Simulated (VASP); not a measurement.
# Ru (Im-3m) in VASP: further runs

Ru is run at these levels: PBE, r2SCAN; tasks: single point.

Everything below comes from runs of VASP 6.6.1. Logs are shortened: lines on timing, memory, paths and dates and some standing lists are left out, and cuts for length are marked.

### 1 The cell of the first run

It takes space group Im-3m (No. 229, cubic). Conventional cell: a = 3.108 Å, b = 3.108 Å, c = 3.108 Å, α = 90.00°, β = 90.00°, γ = 90.00°. Ru (site symmetry m-3m) has 14 Ru at 2.69 to 3.11 Å within 3.5 Å.

This isn't the form of Ru at room conditions, which is hcp.

### 2 Single point, PBE (15.00 Å³/atom)

Input file INCAR:

```
PREC     = Accurate       # precision mode
ENCUT    = 500            # plane-wave cutoff, eV
EDIFF    = 1E-6           # SCF threshold, eV
ISMEAR   = 0              # smearing method
SIGMA    = 0.05           # smearing width, eV
LREAL    = False          # projectors in reciprocal space
LASPH    = True           # aspherical terms in the spheres
NELM     = 120            # most SCF steps
ALGO     = Normal         # electronic algorithm
ISIF     = 2              # what is computed and relaxed
LWAVE    = False          # write WAVECAR
LCHARG   = False          # write CHGCAR
GGA      = PE             # functional
NBANDS   = 13             # bands
GGA_COMPAT= False
```

Input file KPOINTS:

```
Automatic mesh
0
Gamma
  10 10 10
```

Input file POSCAR:

```
Ru
1.0
   -1.5537761803      1.5537761803      1.5537761803
    1.5537761803     -1.5537761803      1.5537761803
    1.5537761803      1.5537761803     -1.5537761803
Ru
1
Direct
    0.0000000000      0.0000000000      0.0000000000
```

Potentials or basis: VASP PAW PBE potentials, release 64 (Ru_pv).

Started as:

```sh
$ cat potpaw_PBE.64/Ru_pv/POTCAR > POTCAR
$ mpirun -np 1 vasp_std > vasp.out
```

OUTCAR:

```text
PREC = Accurate
   ENCUT = 500
   EDIFF = 1E-6
   ISMEAR = 0
   LREAL = False
   LASPH = True
   NELM = 120
   ISIF = 2
   GGA = PE

 ion  position               nearest neighbor table
   1  0.000  0.000  0.000-

  LATTYP: Found a body centered cubic cell.
 ALAT       =     3.1075523606

  Lattice vectors:

 A1 = (  -1.5537761803,   1.5537761803,   1.5537761803)
 A2 = (   1.5537761803,  -1.5537761803,   1.5537761803)
 A3 = (   1.5537761803,   1.5537761803,  -1.5537761803)

Analysis of symmetry for initial positions (statically):
=====================================================================
 Subroutine PRICEL returns:
 Original cell was already a primitive cell.

 Routine SETGRP: Setting up the symmetry group for a
 body centered cubic supercell.

 Subroutine GETGRP returns: Found 48 space group operations
 (whereof 48 operations were pure point group operations)
 out of a pool of 48 trial point group operations.

The static configuration has the point symmetry O_h .

Analysis of symmetry for dynamics (positions and initial velocities):
=====================================================================
 Subroutine PRICEL returns:
 Original cell was already a primitive cell.

 Routine SETGRP: Setting up the symmetry group for a
 body centered cubic supercell.

 Subroutine GETGRP returns: Found 48 space group operations
 (whereof 48 operations were pure point group operations)
 out of a pool of 48 trial point group operations.

The dynamic configuration has the point symmetry O_h .

 Subroutine INISYM returns: Found 48 space group operations
 (whereof 48 operations are pure point group operations),
 and found     1 'primitive' translations

----------------------------------------------------------------------------------------

                                     Primitive cell

  volume of cell :      15.0046

  direct lattice vectors                    reciprocal lattice vectors
    -1.553776180  1.553776180  1.553776180     0.000000000  0.321796670  0.321796670
     1.553776180 -1.553776180  1.553776180     0.321796670  0.000000000  0.321796670
     1.553776180  1.553776180 -1.553776180     0.321796670  0.321796670  0.000000000

  length of vectors
     2.691219288  2.691219288  2.691219288     0.455089214  0.455089214  0.455089214

  position of ions in fractional coordinates (direct lattice)
     0.000000000  0.000000000  0.000000000

  ion indices of the primitive-cell ions
   primitive index   ion index
                 1           1

----------------------------------------------------------------------------------------

 KPOINTS: Automatic mesh

Automatic generation of k-mesh.
 Grid dimensions read from file:
 generate k-points for:   10   10   10

 Generating k-lattice:

  Cartesian coordinates                     Fractional coordinates (reciprocal lattice)
     0.000000000  0.032179667  0.032179667     0.100000000  0.000000000  0.000000000
     0.032179667  0.000000000  0.032179667     0.000000000  0.100000000  0.000000000
     0.032179667  0.032179667  0.000000000     0.000000000  0.000000000  0.100000000

  Length of vectors
     0.045508921  0.045508921  0.045508921

  Shift w.r.t. Gamma in fractional coordinates (k-lattice)
     0.000000000  0.000000000  0.000000000

 Subroutine IBZKPT returns following result:
 ===========================================

 Found     47 irreducible k-points:

 Following reciprocal coordinates:
            Coordinates               Weight
  0.000000  0.000000  0.000000      1.000000
  0.100000  0.000000  0.000000     12.000000
  0.200000  0.000000  0.000000     12.000000
  0.300000  0.000000  0.000000     12.000000
  0.400000  0.000000  0.000000     12.000000
  0.500000  0.000000  0.000000      6.000000
[... 16 lines left out ...]
  0.300000  0.300000  0.100000      8.000000
 -0.300000  0.300000  0.100000     24.000000
 [... further k-points ...]
   k-points           NKPTS =     47   k-points in BZ     NKDIM =     47   number of bands    NBANDS=     13
   number of dos      NEDOS =    301   number of ions     NIONS =      1
   total plane-waves  NPLWV =   8000
   dimension x,y,z NGX =    20 NGY =   20 NGZ =   20
   dimension x,y,z NGXF=    40 NGYF=   40 NGZF=   40
   ions per type =               1
   NGX,Y,Z   is equivalent  to a cutoff of  12.35, 12.35, 12.35 a.u.
   NGXF,Y,Z  is equivalent  to a cutoff of  24.71, 24.71, 24.71 a.u.
 SYSTEM =  unknown system
   PREC   = accura    normal or accurate (medium, high low for compatibility)
   ISTART =      0    job   : 0-new  1-cont  2-samecut
   ICHARG =      2    charge: 1-file 2-atom 10-const
   ISPIN  =      1    spin polarized calculation?
   LNONCOLLINEAR =      F non collinear calculations
   LSORBIT =      F    spin-orbit coupling
   LASPH  =      T    aspherical Exc in radial PAW
   ENCUT  =  500.0 eV  36.75 Ry    6.06 a.u.   4.91  4.91  4.91*2*pi/ulx,y,z
   NELM   =    120;   NELMIN=  2; NELMDL= -5     # of ELM steps
   EDIFF  = 0.1E-05   stopping-criterion for ELM
   LREAL  =      F    real-space projection
   EDIFFG = 0.1E-04   stopping-criterion for IOM
   NSW    =      0    number of steps for IOM
   IBRION =     -1    ionic relax: 0-MD 1-quasi-New 2-CG
   NFREE  =      0    steps in history (QN), initial steepest desc. (CG)
   ISIF   =      2    stress and relaxation
   ISYM   =      2    0-nonsym 1-usesym 2-fastsym
   POTIM  = 0.5000    time-step for ionic-motion
   TEBEG  =    0.0;   TEEND  =   0.0 temperature during run
   PSTRESS=    0.0 pullay stress
   NELECT =      14.0000    total number of electrons
   NUPDOWN=      -1.0000    fix difference up-down
   EMIN   =  10.00;   EMAX   =-10.00  energy-range for DOS
   EFERMI =   0.00;   METHOD = LEGACY
   ISMEAR =     0;   SIGMA  =   0.05  broadening in eV -4-tet -1-fermi 0-gaus
   EFERMI_NEDOS =   21; number of points for ismear=-14 and -15
   IALGO  =     38    algorithm
   IMIX   =      4    mixing-type and parameters
     AMIX     =   0.40;   BMIX     =  1.00
     AMIX_MAG =   1.60;   BMIX_MAG =  1.00
  volume/ion in A,a.u.               =      15.00       101.26
  Fermi-wavevector in a.u.,A,eV,Ry     =   1.599714  3.023021 34.818470  2.559085
  Thomas-Fermi vector in A             =   2.696964
   LORBIT       =      0    0 simple, 1 ext, 2 COOP (PROOUT), +10 PAW based schemes
   GGA     = PE    functional components
   LHFCALC =     F    Hartree Fock is set to
   AEXX    =    0.0000 exact exchange contribution
   IVDW    =     0    specifies the selected vdW correction
   LEPSILON=     F    determine dielectric tensor
   LRPA    =     F    only Hartree local field effects (RPA)
 non-spin polarized calculation
 Gauss-broadening in eV      SIGMA  =   0.05
  energy-cutoff  :      500.00
  volume of cell :       15.00
 maximum number of plane-waves:       394
   NGX =  9   NGY =  9   NGZ =  9

 number of electron      14.0000002 magnetization

 Free energy of the ion-electron system (eV)
  ---------------------------------------------------
  ext. energy  EPLUGINS =         0.00000000
  ---------------------------------------------------
  free energy    TOTEN  =        -8.57412828 eV

  energy without entropy =       -8.57118420  energy(sigma->0) =       -8.57265624

 E-fermi :  11.2207     XC(G=0): -13.4963

 val. band max:       11.2120342762   @ k =   0.3000   0.1000   0.1000
 cond. band min:      11.2261830345   @ k =   0.2000   0.2000   0.1000
 fundamental gap:      0.0141487583
 Fermi energy:        11.2206805711

 k-point     1 :       0.0000    0.0000    0.0000
  band No.  band energies     occupation
      1     -31.2879      2.00000
      2     -31.2879      2.00000
      3     -31.2879      2.00000
      4       3.7086      2.00000
      5       8.7200      2.00000
      6       8.7200      2.00000
      7       8.7200      2.00000
      8      11.1656      1.88087
      9      11.1656      1.88086
     10      21.8814      0.00000
     11      28.3127      0.00000
     12      28.3127      0.00000
     13      28.3127      0.00000

 k-point     2 :       0.1000    0.0000    0.0000
  band No.  band energies     occupation
      1     -31.3648      2.00000
      2     -31.3130      2.00000
      3     -31.2880      2.00000
      4       4.1097      2.00000
      5       8.5459      2.00000
      6       8.7052      2.00000
      7       9.0578      2.00000
      8      10.9603      2.00000
      9      11.1784      1.76855
     10      21.8814      0.00000
     11      28.4684      0.00000
     12      28.5721      0.00000
     13      28.9224      0.00000

 k-point     3 :       0.2000    0.0000    0.0000
  band No.  band energies     occupation
      1     -31.5629      2.00000
      2     -31.3782      2.00000
      3     -31.2882      2.00000
      4       5.1123      2.00000
      5       8.1184      2.00000
      6       8.6622      2.00000
      7      10.0150      2.00000
      8      10.7290      2.00000
      9      11.2344      0.69755
     10      21.8814      0.00000
     11      28.0585      0.00000
     12      28.1475      0.00000
     13      30.5985      0.00000
[... 305 lines left out ...]
 k-point    23 :       0.3000    0.3000    0.1000
  band No.  band energies     occupation
      1     -31.7776      2.00000
      2     -31.7776      2.00000
      3     -31.4515      2.00000
      4       6.9362      2.00000
      5       8.1922      2.00000
      6       8.1922      2.00000
      7      11.5497      0.00000
      8      11.5497      0.00000
      9      20.1921      0.00000
     10      20.1921      0.00000
     11      20.2923      0.00000
     12      21.8836      0.00000
     13      25.5729      0.00000

 k-point    24 :      -0.3000    0.3000    0.1000
  band No.  band energies     occupation
      1     -31.7911      2.00000
      2     -31.4855      2.00000
      3     -31.3473      2.00000
      4       6.1809      2.00000
      5       7.9803      2.00000
      6       8.8063      2.00000
      7      10.3629      2.00000
      8      11.3062      0.01553
      9      11.9848      0.00000
     10      21.8813      0.00000
     11      25.5149      0.00000
     12      27.1898      0.00000
     13      30.9189      0.00000

 [... further k-points ...]

------------------------ aborting loop because EDIFF is reached ----------------------------------------

  FORCE on cell =-STRESS in cart. coord.  units (eV):
  Direction    XX          YY          ZZ          XY          YZ          ZX
  --------------------------------------------------------------------------------------
  -------------------------------------------------------------------------------------
  Total       -1.2287268     -1.2287268     -1.2287268     -0.0000000      0.0000000     -0.0000000
  in kB     -131.2020293   -131.2020293   -131.2020293     -0.0000000      0.0000000     -0.0000000
  external PRESSURE =    -131.2020293 kB  Pullay stress =       0.0000000 kB

 VOLUME and BASIS-vectors are now :
 -----------------------------------------------------------------------------
  energy-cutoff  :      500.00
  volume of cell :       15.00
      direct lattice vectors                 reciprocal lattice vectors
    -1.553776180  1.553776180  1.553776180     0.000000000  0.321796670  0.321796670
     1.553776180 -1.553776180  1.553776180     0.321796670  0.000000000  0.321796670
     1.553776180  1.553776180 -1.553776180     0.321796670  0.321796670  0.000000000

 POSITION                                       TOTAL-FORCE (eV/Angst)
 -----------------------------------------------------------------------------------
      0.00000      0.00000      0.00000        -0.000000      0.000000      0.000000
 -----------------------------------------------------------------------------------
    total drift:                                0.000000     -0.000000      0.000000

  FREE ENERGIE OF THE ION-ELECTRON SYSTEM (eV)
  ---------------------------------------------------
  free  energy   TOTEN  =        -8.5741282835 eV

  energy  without entropy=       -8.5711841990  energy(sigma->0) =       -8.57265624
```

It used 5.9 s of CPU time on 1 thread of Intel(R) Xeon(R) Processor (Emerald Rapids), on a shared host.

What came out:

```
Free energy            : -8.5741 eV
Pressure               : -13.1 GPa
Band gap on the k mesh : zero (bands 7 and 8 overlap by 2.91 eV)
```

Caveat: the cell stands under tension.

### 3 Single point, PBE (14.23 Å³/atom)

This run uses another cell than the first one, of 14.23 Å³/atom.

Input file INCAR:

```
SYSTEM = Ru
PREC = Accurate ; ENCUT = 500
EDIFF = 1E-6 ; ISMEAR = 0
SIGMA = 0.05 ; LREAL = .FALSE.
LASPH = .TRUE. ; NELM = 120
ALGO = Normal ; ISIF = 2
LWAVE = .FALSE. ; LCHARG = .FALSE.
GGA = PE ; NBANDS = 13
GGA_COMPAT = .FALSE.
```

Input file KPOINTS:

```
Automatic mesh
0
G
  10 10 10
  0 0 0
```

Input file POSCAR:

```
Ru
1.0
   -1.5267276221      1.5267276221      1.5267276221
    1.5267276221     -1.5267276221      1.5267276221
    1.5267276221      1.5267276221     -1.5267276221
Ru
1
Direct
    0.0000000000      0.0000000000      0.0000000000
```

Potentials or basis: VASP PAW PBE potentials, release 64 (Ru_pv).

Started as:

```sh
$ cat potpaw_PBE.64/Ru_pv/POTCAR > POTCAR
$ mpirun -np 1 vasp_std > vasp.out
```

OUTCAR:

```text
SYSTEM = Ru
   PREC = Accurate
   ENCUT = 500
   EDIFF = 1E-6
   ISMEAR = 0
   LREAL = .FALSE.
   LASPH = .TRUE.
   NELM = 120
   ISIF = 2
   GGA = PE

 ion  position               nearest neighbor table
   1  0.000  0.000  0.000-

  LATTYP: Found a body centered cubic cell.
 ALAT       =     3.0534552442

  Lattice vectors:

 A1 = (  -1.5267276221,   1.5267276221,   1.5267276221)
 A2 = (   1.5267276221,  -1.5267276221,   1.5267276221)
 A3 = (   1.5267276221,   1.5267276221,  -1.5267276221)
[... 562 lines left out ...]
     13      32.5484      0.00000

 [... further k-points ...]

------------------------ aborting loop because EDIFF is reached ----------------------------------------

  FORCE on cell =-STRESS in cart. coord.  units (eV):
  Direction    XX          YY          ZZ          XY          YZ          ZX
  --------------------------------------------------------------------------------------
  -------------------------------------------------------------------------------------
  Total       -0.0109771     -0.0109771     -0.0109771      0.0000000      0.0000000      0.0000000
  in kB       -1.2355329     -1.2355329     -1.2355329      0.0000000      0.0000000      0.0000000
  external PRESSURE =      -1.2355329 kB  Pullay stress =       0.0000000 kB

 VOLUME and BASIS-vectors are now :
 -----------------------------------------------------------------------------
  energy-cutoff  :      500.00
  volume of cell :       14.23
      direct lattice vectors                 reciprocal lattice vectors
    -1.526727622  1.526727622  1.526727622     0.000000000  0.327497841  0.327497841
     1.526727622 -1.526727622  1.526727622     0.327497841  0.000000000  0.327497841
     1.526727622  1.526727622 -1.526727622     0.327497841  0.327497841  0.000000000

 POSITION                                       TOTAL-FORCE (eV/Angst)
 -----------------------------------------------------------------------------------
      0.00000      0.00000      0.00000         0.000000      0.000000      0.000000
 -----------------------------------------------------------------------------------
    total drift:                                0.000000     -0.000000      0.000000

  FREE ENERGIE OF THE ION-ELECTRON SYSTEM (eV)
  ---------------------------------------------------
  free  energy   TOTEN  =        -8.6077074496 eV

  energy  without entropy=       -8.6049000827  energy(sigma->0) =       -8.60630377
```

stdout:

```text
POSCAR found type information on POSCAR Ru
 POSCAR found :  1 types and       1 ions
 scaLAPACK will be used
 LDA part: xc-table for (Slater+PW92), standard interpolation
 POSCAR, INCAR and KPOINTS ok, starting setup
 FFT: planning ... GRIDC
 FFT: planning ... GRID_SOFT
 FFT: planning ... GRID
 WAVECAR not read
 entering main loop
```

It took 3.8 s on 1 thread of Intel Xeon 8481C, shared host; peak memory 0.12 GiB.

Results:

| Property | Result |
| --- | --- |
| Free energy | -8.6077 eV |
| Pressure | -0.1 GPa |
| Band gap on the k mesh | zero (bands 7 and 8 overlap by 3.16 eV) |

### 4 Single point, r2SCAN

This run uses another cell than the first one, of 14.23 Å³/atom.

POSCAR is that of step 3.

Input file INCAR.step1:

```
  ALGO = Normal
  EDIFF = 1E-5
  ENCUT = 550
  GGA = PE
  GGA_COMPAT = F
  ISMEAR = 0
  LASPH = T
  LCHARG = F
  LREAL = F
  LWAVE = T
  NBANDS = 13
  NELM = 120
  PREC = Accurate
  SIGMA = 0.05
```

Input file INCAR.step2:

```
  ALGO = Normal
  EDIFF = 1E-6
  ENCUT = 550
  GGA_COMPAT = F
  ISIF = 2
  ISMEAR = 0
  ISTART = 1
  LASPH = T
  LCHARG = F
  LMIXTAU = T
  LREAL = F
  LWAVE = F
  METAGGA = R2SCAN
  NBANDS = 13
  NELM = 120
  PREC = Accurate
  SIGMA = 0.05
```

Input file KPOINTS:

```
k-points
0
Gamma
  20 20 20
```

Started as:

```sh
$ cat potpaw_PBE.64/Ru_pv/POTCAR > POTCAR
$ cp INCAR.step1 INCAR
$ mpirun -np 1 vasp_std > vasp.out
$ cp INCAR.step2 INCAR
$ mpirun -np 1 vasp_std > vasp.out
```

Wall time 1.8 min (1 thread of Intel Xeon 8481C, shared host); peak memory 0.16 GiB.

The run converged. Its results:

| Item | Value |
| --- | --- |
| Free energy | -24.7700 eV |
| Pressure | -5.1 GPa |
| Band gap on the k mesh | zero (bands 7 and 8 overlap by 3.51 eV) |

Levels at points of the mesh, in eV from the Fermi level:
| k point | band 4 | band 5 | band 6 | band 7 | band 8 | band 9 | band 10 | band 11 |
| --- | --- | --- | --- | --- | --- | --- | --- | --- |
| (0.00, 0.00, 0.00) | -8.23 | -2.89 | -2.89 | -2.89 | -0.06 | -0.06 | 8.44 | 17.94 |
| (0.50, 0.00, 0.00) | -6.31 | -4.67 | -0.10 | 0.41 | 1.19 | 2.39 | 8.44 | 10.46 |
| (0.50, 0.50, 0.50) | -6.35 | -6.35 | 1.78 | 1.78 | 1.78 | 8.44 | 9.68 | 9.68 |

Caveat: the cell stands under tension; an empty level that is flat over the whole mesh can mark a ghost state of the potentials, or a narrow d or f band; the PAW data sets were made with another functional, which shifts forces and pressure a little.

### 5 The runs side by side

```tsv
level	cell	k mesh	cutoff (eV)	gap on the mesh (eV)	pressure (GPa)
PBE	a = 2.691 Å, angles 109.5°, 1 atom	10 × 10 × 10	500	none	-13.1
PBE	a = 2.644 Å, angles 109.5°, 1 atom	10 × 10 × 10	500	none	-0.1
r2SCAN	a = 2.644 Å, angles 109.5°, 1 atom	20 × 20 × 20	550	none	-5.1
```

Alike in all rows: task single point; potentials or basis VASP PAW PBE potentials, release 64 (Ru_pv); no spin polarisation; smearing gaussian 0.05 eV.

Caveats: the cell stands under tension (at least some runs); an empty level that is flat over the whole mesh can mark a ghost state of the potentials, or a narrow d or f band (at least some runs); the PAW data sets were made with another functional, which shifts forces and pressure a little (at least some runs).

Absolute energies hang on the potentials; compare differences alone.
